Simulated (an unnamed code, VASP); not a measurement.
**Two plane-wave programs on C3O**

```
C O
1.0
     0.00000    2.41360    2.41360
     2.41360    0.00000    2.41360
     2.41360    2.41360    0.00000
C O
3 1
Cartesian
  3.6204 3.6204 3.6204
  2.4136 2.4136 2.4136
  1.2068 1.2068 1.2068
  0.0000 0.0000 0.0000
```

Change from the starting cell: species swapped into the DyMg3 type (Fm-3m, No. 225).

Alike in both runs: functional PBE; dispersion D3(BJ); k mesh 16 × 16 × 16; occupations gaussian, width 0.1 eV; no spin polarisation.

The unnamed code relaxed the structure, and its values are those at the end. VASP's run is a single point on that final structure, the one shown.

```csv
,VASP,unnamed code
version,VASP 6.6.1,unnamed code
potentials or method,"VASP PAW PBE potentials, release 64 (C, O)","scalar-relativistic, plane waves, PAW"
plane-wave cutoff (eV),520,420
valence electrons in the cell,18,18
```

|  | VASP | unnamed code | unnamed code less VASP |
| --- | --- | --- | --- |
| gap on the k mesh at the Fermi level (eV) | none | none | - |
| pressure (GPa) | 0.0 | 0.0 | +0.04 |

A gap of «none» marks a metal or a gap that the smearing closes. The unnamed code's warnings: dispersion switch in reach, relaxed geometry near dispersion switch.

How long it took:

|  | unnamed code | VASP |
| --- | --- | --- |
| wall time | 18 s | not given |
| run on | 1 thread | 1 core |
| processor | Arm Neoverse V2 | AMD EPYC 9R45 (Zen 5) |
| launch command | `dft run input.yaml --threads 1 --pin off --max-ram 2560MiB --backend cpu --events-out ev --progress --plain --runs-dir out` | `mpirun -np 1 vasp_std > vasp.out` |

Each run was timed once on a shared host, so it is rough. The unnamed code's time covers its whole relaxation, of 6 steps. The unnamed code was a development build. These times show the scale of the cost.
